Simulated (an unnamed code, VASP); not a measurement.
## Two plane-wave programs on Ni3Ge

```xyz
4
Lattice="3.4888 0.0000 0.0000 0.0000 3.4888 0.0000 0.0000 0.0000 3.4888" Properties=species:S:1:pos:R:3 pbc="T T T"
Ni    1.7444    0.0000    1.7444
Ni    0.0000    1.7444    1.7444
Ni    1.7444    1.7444    0.0000
Ge    0.0000    0.0000    0.0000
```

Alike in both runs: functional LDA; k mesh 12 × 12 × 12; occupations gaussian, width 0.1 eV; no spin polarisation.

The unnamed code relaxed the structure, and its values are those at the end. VASP's run is a single point on that final structure, the one shown.

```csv
,VASP,unnamed code
version,VASP 6.6.1,unnamed code
potentials or method,"VASP PAW LDA potentials, release 64 (Ni, Ge_d)","scalar-relativistic, plane waves, PAW"
plane-wave cutoff (eV),520,420
valence electrons in the cell,44,68
```

The unnamed code gave:

* gap on the k mesh at the Fermi level (eV): none
* pressure (GPa): 0.0

Question: Which values does VASP return?

Answer: gap on the k mesh at the Fermi level (eV): none; pressure (GPa): 0.4.

LDA's correlation is that of Perdew and Zunger in VASP and of Perdew and Wang (1992) in the unnamed code. A gap of «none» marks a metal or a gap that the smearing closes. VASP's potentials hold 44 valence electrons a cell and the unnamed code's 68, so a difference there can come from the potentials and not from the codes.

Run times:

|  | unnamed code | VASP |
| --- | --- | --- |
| wall time | 6.2 s | not given |
| run on | 4 threads | 1 core |
| processor | virtual AMD Turin (Zen 5) | AMD EPYC 9R45 (Zen 5) |
| launch command | `dft run input.yaml --threads 4 --pin off --max-ram 12288MiB --backend cpu --events-out ev --progress --plain --runs-dir out` | `mpirun -np 1 vasp_std > vasp.out` |

Each run was timed once on a shared host, so it is rough. The unnamed code's time covers its whole relaxation, of 5 steps. The unnamed code was a development build.
